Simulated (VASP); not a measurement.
# WSe2 in VASP: single point with r2SCAN

Aim: the single point of WSe2 with r2SCAN.

All numbers are computed with VASP 6.6.1; they aren't measurements. Logs are shortened: lines on timing, memory, paths and dates and some standing lists are left out, and cuts for length are marked.

**1. The cell of the first run**

The cell holds a slab with vacuum, 3 atoms: a = 3.314 Å, b = 3.314 Å, c = 25.443 Å, α = 90.00°, β = 90.00°, γ = 120.00°.

**2. Single point, r2SCAN**

POSCAR reads:

```
WSe2
1.0
    3.3135232921      0.0000000000      0.0000000000
   -1.6567616461      2.8695953470      0.0000000000
    0.0000000000      0.0000000000     25.4432734133
Se W
2 1
Direct
    0.6666666667      0.3333333333      0.5491414336
    0.6666666667      0.3333333333      0.6830886210
    0.3333333333      0.6666666667      0.6182005806
```

INCAR.step1 reads:

```
SYSTEM = WSe2
PREC     = Accurate       ! precision mode
ENCUT    = 440            ! plane-wave cutoff, eV
ISMEAR   = 0              ! smearing method
SIGMA    = 0.04           ! smearing width, eV
LREAL    = .FALSE.        ! projectors in reciprocal space
LASPH    = .TRUE.         ! aspherical terms in the spheres
NELM     = 120            ! most SCF steps
LDIPOL   = .TRUE.       
IDIPOL   = 3            
DIPOL    = 0.5 0.5 0.617
NBANDS   = 20             ! bands
GGA      = PE             ! functional
ALGO     = Normal         ! electronic algorithm
EDIFF    = 1E-5           ! SCF threshold, eV
LWAVE    = .TRUE.         ! write WAVECAR
LCHARG   = .FALSE.        ! write CHGCAR
GGA_COMPAT= .FALSE.      
NELMDL   = -8
```

INCAR.step2 reads:

```
SYSTEM = WSe2
PREC     = Accurate       ! precision mode
ENCUT    = 440            ! plane-wave cutoff, eV
EDIFF    = 1E-6           ! SCF threshold, eV
ISMEAR   = 0              ! smearing method
SIGMA    = 0.04           ! smearing width, eV
LREAL    = .FALSE.        ! projectors in reciprocal space
LASPH    = .TRUE.         ! aspherical terms in the spheres
NELM     = 120            ! most SCF steps
ALGO     = Normal         ! electronic algorithm
ISIF     = 2              ! what is computed and relaxed
LWAVE    = .FALSE.        ! write WAVECAR
LCHARG   = .FALSE.        ! write CHGCAR
LDIPOL   = .TRUE.       
IDIPOL   = 3            
DIPOL    = 0.5 0.5 0.617
METAGGA  = R2SCAN         ! meta-GGA
LMIXTAU  = .TRUE.       
NBANDS   = 20             ! bands
ISTART   = 1            
GGA_COMPAT= .FALSE.
```

KPOINTS reads:

```
Automatic mesh
0
G
  12 12 1
  0 0 0
```

Potentials or basis: VASP PAW PBE potentials, release 64 (Se, W_sv).

Started as:

```
$ cat potpaw_PBE.64/Se/POTCAR potpaw_PBE.64/W_sv/POTCAR > POTCAR
$ cp INCAR.step1 INCAR
$ mpirun -np 1 vasp_std > vasp.out
$ cp INCAR.step2 INCAR
$ mpirun -np 1 vasp_std > vasp.out
```

OUTCAR:

```text
SYSTEM = WSe2
   PREC = Accurate
   ENCUT = 440
   EDIFF = 1E-6
   ISMEAR = 0
   LREAL = .FALSE.
   LASPH = .TRUE.
   NELM = 120
   ISIF = 2
   METAGGA = R2SCAN
   ISTART = 1

 ion  position               nearest neighbor table
   1  0.667  0.333  0.549-   3 2.60   3 2.60   3 2.60
   2  0.667  0.333  0.683-   3 2.53   3 2.53   3 2.53
   3  0.333  0.667  0.618-   2 2.53   2 2.53   2 2.53   1 2.60   1 2.60   1 2.60

  LATTYP: Found a hexagonal cell.
 ALAT       =     3.3135232921
 C/A-ratio  =     7.6786161347

  Lattice vectors:

 A1 = (   3.3135232921,   0.0000000000,   0.0000000000)
 A2 = (  -1.6567616461,   2.8695953470,   0.0000000000)
 A3 = (   0.0000000000,   0.0000000000,  25.4432734133)

Analysis of symmetry for initial positions (statically):
=====================================================================
 Subroutine PRICEL returns:
 Original cell was already a primitive cell.

 Routine SETGRP: Setting up the symmetry group for a
 hexagonal supercell.

 Subroutine GETGRP returns: Found  6 space group operations
 (whereof  6 operations were pure point group operations)
 out of a pool of 24 trial point group operations.

The static configuration has the point symmetry C_3v.

Analysis of symmetry for dynamics (positions and initial velocities):
=====================================================================
 Subroutine PRICEL returns:
 Original cell was already a primitive cell.

 Routine SETGRP: Setting up the symmetry group for a
 hexagonal supercell.

 Subroutine GETGRP returns: Found  6 space group operations
 (whereof  6 operations were pure point group operations)
 out of a pool of 24 trial point group operations.

The dynamic configuration has the point symmetry C_3v.

 Subroutine INISYM returns: Found  6 space group operations
 (whereof  6 operations are pure point group operations),
 and found     1 'primitive' translations

----------------------------------------------------------------------------------------

                                     Primitive cell

  volume of cell :     241.9266

  direct lattice vectors                    reciprocal lattice vectors
     3.313523292  0.000000000  0.000000000     0.301793563  0.174240595  0.000000000
    -1.656761646  2.869595347  0.000000000     0.000000000  0.348481190  0.000000000
     0.000000000  0.000000000 25.443273413     0.000000000  0.000000000  0.039303119

  length of vectors
     3.313523292  3.313523292 25.443273413     0.348481190  0.348481190  0.039303119

  position of ions in fractional coordinates (direct lattice)
     0.666666667  0.333333333  0.549141434
     0.666666667  0.333333333  0.683088621
     0.333333333  0.666666667  0.618200581

  ion indices of the primitive-cell ions
   primitive index   ion index
                 1           1
                 2           2
                 3           3

----------------------------------------------------------------------------------------

 KPOINTS: Automatic mesh

Automatic generation of k-mesh.
 Grid dimensions read from file:
 generate k-points for:   12   12    1

 Generating k-lattice:

  Cartesian coordinates                     Fractional coordinates (reciprocal lattice)
     0.025149464  0.014520050  0.000000000     0.083333333  0.000000000  0.000000000
     0.000000000  0.029040099  0.000000000     0.000000000  0.083333333  0.000000000
     0.000000000  0.000000000  0.039303119     0.000000000  0.000000000  1.000000000

  Length of vectors
     0.029040099  0.029040099  0.039303119

  Shift w.r.t. Gamma in fractional coordinates (k-lattice)
     0.000000000  0.000000000  0.000000000

 Subroutine IBZKPT returns following result:
 ===========================================

 Found     19 irreducible k-points:

 Following reciprocal coordinates:
            Coordinates               Weight
  0.000000  0.000000  0.000000      1.000000
  0.083333  0.000000  0.000000      6.000000
  0.166667  0.000000  0.000000      6.000000
  0.250000 -0.000000  0.000000      6.000000
  0.333333 -0.000000  0.000000      6.000000
  0.416667 -0.000000  0.000000      6.000000
[... 11 lines left out ...]
  0.333333  0.250000  0.000000     12.000000
  0.333333  0.333333  0.000000      2.000000
   k-points           NKPTS =     19   k-points in BZ     NKDIM =     19   number of bands    NBANDS=     20
   number of dos      NEDOS =    301   number of ions     NIONS =      3
   total plane-waves  NPLWV = 103680
   dimension x,y,z NGX =    24 NGY =   24 NGZ =  180
   dimension x,y,z NGXF=    48 NGYF=   48 NGZF=  360
   ions per type =               2   1
   NGX,Y,Z   is equivalent  to a cutoff of  12.04, 12.04, 11.76 a.u.
   NGXF,Y,Z  is equivalent  to a cutoff of  24.08, 24.08, 23.52 a.u.
 SYSTEM =  WSe2
   PREC   = accura    normal or accurate (medium, high low for compatibility)
   ISTART =      1    job   : 0-new  1-cont  2-samecut
   ICHARG =      0    charge: 1-file 2-atom 10-const
   ISPIN  =      1    spin polarized calculation?
   LNONCOLLINEAR =      F non collinear calculations
   LSORBIT =      F    spin-orbit coupling
   LASPH  =      T    aspherical Exc in radial PAW
   ENCUT  =  440.0 eV  32.34 Ry    5.69 a.u.   5.67  5.67 43.52*2*pi/ulx,y,z
   NELM   =    120;   NELMIN=  2; NELMDL=  0     # of ELM steps
   EDIFF  = 0.1E-05   stopping-criterion for ELM
   LREAL  =      F    real-space projection
   EDIFFG = 0.1E-04   stopping-criterion for IOM
   NSW    =      0    number of steps for IOM
   IBRION =     -1    ionic relax: 0-MD 1-quasi-New 2-CG
   NFREE  =      0    steps in history (QN), initial steepest desc. (CG)
   ISIF   =      2    stress and relaxation
   ISYM   =      2    0-nonsym 1-usesym 2-fastsym
   POTIM  = 0.5000    time-step for ionic-motion
   TEBEG  =    0.0;   TEEND  =   0.0 temperature during run
   PSTRESS=    0.0 pullay stress
   NELECT =      26.0000    total number of electrons
   NUPDOWN=      -1.0000    fix difference up-down
   EMIN   =  10.00;   EMAX   =-10.00  energy-range for DOS
   EFERMI =   0.00;   METHOD = LEGACY
   ISMEAR =     0;   SIGMA  =   0.04  broadening in eV -4-tet -1-fermi 0-gaus
   EFERMI_NEDOS =   21; number of points for ismear=-14 and -15
   IALGO  =     38    algorithm
   IMIX   =      4    mixing-type and parameters
     AMIX     =   0.40;   BMIX     =  1.00
     AMIX_MAG =   1.60;   BMIX_MAG =  1.00
  volume/ion in A,a.u.               =      80.64       544.20
  Fermi-wavevector in a.u.,A,eV,Ry     =   0.778344  1.470856  8.242666  0.605819
  Thomas-Fermi vector in A             =   1.881220
   LORBIT       =      0    0 simple, 1 ext, 2 COOP (PROOUT), +10 PAW based schemes
   METAGGA = R2SCAN    functional components
   LHFCALC =     F    Hartree Fock is set to
   AEXX    =    0.0000 exact exchange contribution
   IVDW    =     0    specifies the selected vdW correction
   LEPSILON=     F    determine dielectric tensor
   LRPA    =     F    only Hartree local field effects (RPA)
 non-spin polarized calculation
 Gauss-broadening in eV      SIGMA  =   0.04
  energy-cutoff  :      440.00
  volume of cell :      241.93
 maximum number of plane-waves:      5097
 NGX is ok and might be reduce to    24
   NGX = 11   NGY = 11   NGZ = 87

 number of electron      25.9999998 magnetization

 dipolmoment           0.000000      0.000000      0.003052 electrons x Angstroem

 Free energy of the ion-electron system (eV)
  ---------------------------------------------------
  ext. energy  EPLUGINS =         0.00000000
  ---------------------------------------------------
  free energy    TOTEN  =       -81.68336916 eV

  energy without entropy =      -81.68336916  energy(sigma->0) =      -81.68336916

 E-fermi :  -2.0815     XC(G=0):  -3.1893

 val. band max:       -2.4988412357   @ k =   0.3333   0.3333   0.0000
 cond. band min:      -0.7748868437   @ k =   0.1667   0.1667   0.0000
 fundamental gap:      1.7239543920
 Fermi energy:        -2.0815397460

 k-point     1 :       0.0000    0.0000    0.0000
  band No.  band energies     occupation
      1     -78.5609      2.00000
      2     -42.1248      2.00000
      3     -42.0095      2.00000
      4     -42.0095      2.00000
      5     -17.7691      2.00000
      6     -16.5327      2.00000
[... 12 lines left out ...]
     19       2.7981      0.00000
     20       2.9040      0.00000

 k-point     2 :       0.0833    0.0000    0.0000
  band No.  band energies     occupation
      1     -78.5602      2.00000
      2     -42.1219      2.00000
      3     -42.0249      2.00000
      4     -42.0131      2.00000
      5     -17.6644      2.00000
      6     -16.4773      2.00000
[... 12 lines left out ...]
     19       2.9342      0.00000
     20       3.0896      0.00000

 k-point     3 :       0.1667    0.0000    0.0000
  band No.  band energies     occupation
      1     -78.5583      2.00000
      2     -42.1141      2.00000
      3     -42.0665      2.00000
      4     -42.0230      2.00000
      5     -17.3644      2.00000
      6     -16.3189      2.00000
[... 12 lines left out ...]
     19       3.3211      0.00000
     20       3.5228      0.00000

 k-point     4 :       0.2500   -0.0000    0.0000
  band No.  band energies     occupation
      1     -78.5556      2.00000
      2     -42.1233      2.00000
      3     -42.1029      2.00000
      4     -42.0364      2.00000
      5     -16.9146      2.00000
      6     -16.0822      2.00000
[... 314 lines left out ...]
 k-point    18 :       0.3333    0.2500    0.0000
  band No.  band energies     occupation
      1     -78.5494      2.00000
      2     -42.1955      2.00000
      3     -42.1284      2.00000
      4     -42.0773      2.00000
      5     -15.6180      2.00000
      6     -15.3394      2.00000
[... 12 lines left out ...]
     19       4.8914      0.00000
     20       6.4712      0.00000

 k-point    19 :       0.3333    0.3333    0.0000
  band No.  band energies     occupation
      1     -78.5491      2.00000
      2     -42.1772      2.00000
      3     -42.1561      2.00000
      4     -42.0759      2.00000
      5     -15.5422      2.00000
      6     -15.2789      2.00000
[... 12 lines left out ...]
     19       4.2431      0.00000
     20       6.7519      0.00000

------------------------ aborting loop because EDIFF is reached ----------------------------------------

 vacuum level on the upper side and lower side of the slab       (xc-potential included)         0.075         0.016

  FORCE on cell =-STRESS in cart. coord.  units (eV):
  Direction    XX          YY          ZZ          XY          YZ          ZX
  --------------------------------------------------------------------------------------
  -------------------------------------------------------------------------------------
  Total       -0.6546785     -0.6546785     -2.3237035      0.0000000      0.0000000      0.0000000
  in kB       -4.3356580     -4.3356580    -15.3889017      0.0000000      0.0000000      0.0000000
  external PRESSURE =      -8.0200726 kB  Pullay stress =       0.0000000 kB

 VOLUME and BASIS-vectors are now :
 -----------------------------------------------------------------------------
  energy-cutoff  :      440.00
  volume of cell :      241.93
      direct lattice vectors                 reciprocal lattice vectors
     3.313523292  0.000000000  0.000000000     0.301793563  0.174240595  0.000000000
    -1.656761646  2.869595347  0.000000000     0.000000000  0.348481190  0.000000000
     0.000000000  0.000000000 25.443273413     0.000000000  0.000000000  0.039303119

 POSITION                                       TOTAL-FORCE (eV/Angst)
 -----------------------------------------------------------------------------------
      1.65676      0.95653     13.97196        -0.000000      0.000000      1.368544
      1.65676      0.95653     17.38001         0.000000     -0.000000      0.061105
     -0.00000      1.91306     15.72905        -0.000000      0.000000     -1.429649
 -----------------------------------------------------------------------------------
    total drift:                                0.000000      0.000000      0.000216

  FREE ENERGIE OF THE ION-ELECTRON SYSTEM (eV)
  ---------------------------------------------------
  free  energy   TOTEN  =       -81.6833691638 eV

  energy  without entropy=      -81.6833691638  energy(sigma->0) =      -81.68336916

 vacuum level on the upper side and lower side of the slab         2.846         2.783
```

Run time: 6 min. Hardware: 1 thread of Intel Xeon (Emerald Rapids), shared host; peak memory 0.38 GiB.

What came out:

| Quantity | Value |
| --- | --- |
| Free energy | -81.6834 eV |
| Largest force | 1.430 eV/Å |
| Band gap on the k mesh | 1.72 eV (least direct gap 1.73 eV) |

Forces on the atoms (eV/Å):
```
Se   0.000  0.000  1.369
Se   0.000  0.000  0.061
W    0.000  0.000 -1.430
```

Caveat: the PAW data sets were made with another functional, which shifts forces and pressure a little; spin-orbit coupling is left out, which moves the levels of the heavy elements.
